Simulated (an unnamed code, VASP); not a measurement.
## One calculation of Lu, two programs

```
CELL_PARAMETERS angstrom
3.60294 0.00000 0.00000
-1.80147 3.12024 0.00000
0.00000 0.00000 5.65273
ATOMIC_POSITIONS crystal
Lu 0.33333 0.66667 0.25000
Lu 0.66667 0.33333 0.75000
```

Alike in both runs: task single point; functional RPBE; k mesh 17 × 17 × 9; occupations fermi-dirac, width 0.1 eV; no spin polarisation.

```csv
,VASP,unnamed code
version,VASP 6.6.1,unnamed code
potentials or method,"VASP PAW PBE potentials, release 64 (Lu)","plane waves (420 eV) with PAW, scalar-relativistic"
plane-wave cutoff (eV),520,420
valence electrons in the cell,50,50
```

|  | VASP | unnamed code | unnamed code less VASP |
| --- | --- | --- | --- |
| pressure (GPa) | -1.5 | -1.5 | -0.04 |
| traceless stress, the component that is largest in VASP (GPa) | 0.08 | 0.08 | +0.001 |

VASP's potentials were made for PBE, not for RPBE. With one functional, cell and mesh, what is left measures potentials, basis and numerics.

Neither program's run includes spin-orbit coupling.
